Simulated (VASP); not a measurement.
Here is a VASP 6.6.1 calculation.

INCAR

```
SYSTEM = EuS
PREC = Accurate ; ENCUT = 600
EDIFF = 1E-6 ; ISMEAR = 0
SIGMA = 0.05 ; LREAL = .False.
LASPH = .True. ; NELM = 200
ALGO = Normal ; ISIF = 2
LWAVE = .False. ; LCHARG = .False.
ISPIN = 2 ; MAGMOM = 7 0
LORBIT = 11 ; LMAXMIX = 6
GGA = PE ; NBANDS = 22
GGA_COMPAT = .False.
```

KPOINTS

```
Automatic mesh
0
Gamma
  6 6 6
  0 0 0
```

The input POSCAR:

```
EuS
1.0
    0.0000000000      2.9785000000      2.9785000000
    2.9785000000      0.0000000000      2.9785000000
    2.9785000000      2.9785000000      0.0000000000
Eu S
1 1
Direct
    0.0000000000      0.0000000000      0.0000000000
    0.5000000000      0.5000000000      0.5000000000
```

Potentials or basis: VASP PAW PBE potentials, release 64 (Eu, S).

Command:

```bash
$ cat potpaw_PBE.64/Eu/POTCAR potpaw_PBE.64/S/POTCAR > POTCAR
$ mpirun -np 1 vasp_std > vasp.out
```

Q: What does it give for the net moment?

A: 6.97 μB per cell.

Q: Estimate the site moments.

A: Eu +6.59; S -0.07 μB.

Q: Predict the pressure.

A: -2.8 GPa.

Caveat: a cell with one magnetic atom can't hold antiferromagnetic order, which such compounds often take. The state reached can hang on the start; a lower one may exist.

Cost: the PBE single point behind this (2 atoms in its input) took 78 s on one MPI rank of Intel Xeon Platinum 8488C (Sapphire Rapids). The host was shared with other jobs.
